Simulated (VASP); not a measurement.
Al2O3, 10 atoms in the cell. Symmetry: Cmmm, No. 65, orthorhombic system. Conventional cell: a = 6.419 Å, b = 6.419 Å, c = 5.900 Å, α = 90.00°, β = 90.00°, γ = 90.00°. Within 2.6 Å of Al (site symmetry mm2) lie 4 O at 1.93 to 1.96 Å. Al (site symmetry mmm) has 6 O at 1.93 to 1.96 Å within 2.6 Å. Within 2.6 Å of Al (site symmetry mmm) lie 4 O at 1.93 Å. O (site symmetry m) has 3 Al at 1.93 to 1.96 Å and 1 O at 2.50 Å within 2.6 Å. O (site symmetry m2m) has 3 Al at 1.93 to 1.96 Å and 1 O at 2.50 Å within 2.6 Å.  This cell differs from its parent crystal: atoms taken out.

```yaml
Program: VASP 6.6.1
Task: relaxation of cell and atoms
Functional: PBE
Potentials_or_basis: VASP PAW PBE potentials, release 64 (Al, O)
Cutoff: 600 eV
k_mesh: 4 × 4 × 4
Occupations: gaussian, width 0.1 eV
Spin: no spin polarisation
Dipole_correction: no
Further_INCAR_settings: ALGO = Normal; EDIFF = 1e-07; IBRION = 2; EDIFFG = -0.04; NSW = 90; ISIF = 3
```

Potentials or basis: VASP PAW PBE potentials, release 64 (Al, O).

Command:

```console
$ cat potpaw_PBE.64/Al/POTCAR potpaw_PBE.64/O/POTCAR > POTCAR
$ mpirun -np 1 vasp_std > vasp.out
```

Hardware: 1 thread of Oxide Virtual Turin-like Processor, on a shared host.

Task: Estimate the wall time of this run.

Result: It took 16 min on 1 thread of Oxide Virtual Turin-like Processor (shared host), peak memory 0.25 GiB. Counts: scf iterations 160, k points 21, ion steps 16.
